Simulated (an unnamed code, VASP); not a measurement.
Two plane-wave programs on InAs

```xyz
4
Lattice="4.3354 0.0000 0.0000 -2.1677 3.7545 0.0000 0.0000 0.0000 18.8391" Properties=species:S:1:pos:R:3 pbc="T T T"
In    0.0000    2.5030    5.1695
In    2.1677    1.2515   11.0791
As    2.1677    1.2515    4.5000
As    4.3354    0.0000   10.4095
```

Alike in both runs: task single point; functional PBE; dispersion D3(BJ); k mesh 6 × 6 × 1; occupations gaussian, width 0.05 eV; no spin polarisation.

```csv
,VASP,unnamed code
version,VASP 6.6.1,unnamed code
potentials or method,"VASP PAW PBE potentials, release 64 (In_d, As), cutoff 400 eV","scalar-relativistic, plane waves, PAW"
valence electrons in the cell,36,56
```

|  | VASP | unnamed code | unnamed code less VASP |
| --- | --- | --- | --- |
| gap on the k mesh at the Fermi level (eV) | 0.10 | 0.10 | +0.001 |
| least direct gap on the mesh (eV) | 0.10 | 0.10 | +0.001 |
| rms of the force components (eV/Å) | 0.024 | 0.023 | -0.0009 |

VASP's potentials hold 36 valence electrons a cell and the unnamed code's 56, so a difference there can come from the potentials and not from the codes.

Run times:

- unnamed code: 6.3 s of wall time on 1 thread of an Intel Xeon Platinum 8488C (Sapphire Rapids), started by `dft run input.yaml --threads 1 --pin off --max-ram 3072MiB --backend cpu --events-out ev --progress --plain --runs-dir out`.

Each time is that of a single run on a shared host, so it is rough. A run may also have computed things that aren't shown. The unnamed code was a development build.
